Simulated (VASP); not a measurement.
Runs of VASP 6.6.1 on BN. The structure is that of space group P6_3mc (No. 186), or close to it. The cells are those of the table. 

```tsv
cell	gap on the mesh (eV)	pressure (GPa)	largest force (eV/Å)
a = 2.544, b = 2.544, c = 4.213 Å, angles 90.0, 90.0, 120.0°, 4 atoms	6.07	(a)	0.04
a = 2.594, b = 2.594, c = 4.295 Å, angles 90.0, 90.0, 120.0°, 4 atoms	6.12	(b)	0.01
a = 2.493, b = 2.493, c = 4.128 Å, angles 90.0, 90.0, 120.0°, 4 atoms	6.00	(c)	0.10
a = 2.569, b = 2.569, c = 4.254 Å, angles 90.0, 90.0, 120.0°, 4 atoms	6.10	-10.3	0.01
```

Alike in all rows: task single point; level r2SCAN; potentials or basis VASP PAW PBE potentials, release 64 (B, N); no spin polarisation; k mesh 8 × 8 × 5; cutoff (eV) 660; smearing gaussian 0.01 eV.

Problem. Estimate the missing entries.

Solution. (a) 0.6; (b) -19.9; (c) 27.5.

Caveats: the PAW data sets were made with another functional, which shifts forces and pressure a little; the cell stands under tension (at least some runs); the cell stands under pressure (at least some runs).

A k mesh can miss the band edges.

Timing: 4 timed runs behind this (r2SCAN single point; inputs of 4 atoms) took 45 to 90 s of wall time each, on one MPI rank of Intel Xeon (Emerald Rapids) or Intel Xeon 8481C. Launch command: `mpirun -np 1 vasp_std > vasp.out`. The hosts were shared, so the times are rough.
